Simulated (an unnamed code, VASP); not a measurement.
# Se: VASP beside the unnamed code

Contents of INCAR:

```
SYSTEM = Se
PREC = Accurate
ENCUT = 600
EDIFF = 1E-6
ISMEAR = 0
SIGMA = 0.1
LREAL = .FALSE.
LASPH = .TRUE.
NELM = 60
ALGO = Normal
ISIF = 3
LWAVE = .FALSE.
LCHARG = .FALSE.
GGA = PE
IBRION = 2
NSW = 90
EDIFFG = -0.04
```

File KPOINTS:

```
regular mesh
0
G
  6 6 6
  0 0 0
```

Contents of POSCAR:

```
Se
1.0
    3.5344971600      0.0000000000      0.0000000000
    0.0000000000      3.5344971600      0.0000000000
    0.0000000000      0.0000000000      2.5651275100
Se
1
Direct
    0.0000000000      0.0000000000      0.0000000000
```

Input for the unnamed code:

```yaml
crystal:
  lattice:
    - [3.53449716, 0.0, 0.0]
    - [0.0, 3.53449716, 0.0]
    - [0.0, 0.0, 2.56512751]
  atoms:
    - { symbol: Se, position: [0.0, 0.0, 0.0] }
basis:
  ecutwfc: 420
kpoints:
  mp_grid: { grid: [6, 6, 6] }
hamiltonian:
  xc: pbe
scf:
  occupations: { method: gaussian, width: 0.1 }
  lower_state_search: "off"
output:
  forces: true
  stress: true
  eigenvalues: true
relax:
  adjacent_minimum: "off"
  f_tol: 0.04
  max_steps: 70
  cell: { stress_tol: 0.4 }
```

Alike in both runs: task relaxation of cell and atoms; functional PBE; k mesh 6 × 6 × 6; occupations gaussian, width 0.1 eV; no spin polarisation.

|  | VASP | unnamed code |
| --- | --- | --- |
| version | VASP 6.6.1 | unnamed code |
| potentials or method | VASP PAW PBE potentials, release 64 (Se), cutoff 600 eV | scalar-relativistic, plane waves, PAW |
| valence electrons in the cell | 6 | 16 |

|  | VASP | unnamed code | unnamed code less VASP |
| --- | --- | --- | --- |
| gap on the k mesh at the Fermi level, each at its own relaxed structure (eV) | none | none | - |
| relaxed volume (Å³/atom) | 23.95 | 23.94 | -0.007 |
| relaxed cell length with the largest relative difference (Å) | 2.503 | 2.501 | -0.0017 |

A gap of «none» marks a metal or a gap that the smearing closes. VASP's potentials hold 6 valence electrons a cell and the unnamed code's 16, so a difference there can come from the potentials and not from the codes.

The k mesh is coarse, so the values compare programs but aren't converged. Noted on VASP's run: the volume moved by over 15 %.

Time and hardware:

|  | VASP | unnamed code |
| --- | --- | --- |
| wall time | not given | 18 s |
| run on | 1 core | 1 thread |
| processor | AMD EPYC 9R45 (Zen 5) | Intel Xeon at 2.5 GHz (Skylake/Cascade Lake) |
| launch command | `mpirun -np 1 vasp_std > vasp.out` | `dft run input.yaml --threads 1 --pin off --max-ram 2560MiB --backend cpu --events-out ev --progress --plain --runs-dir out` |

Each run was timed once on a host shared with other jobs, which can slow it. The unnamed code's time covers its whole relaxation, of 8 steps. The unnamed code was a development build.
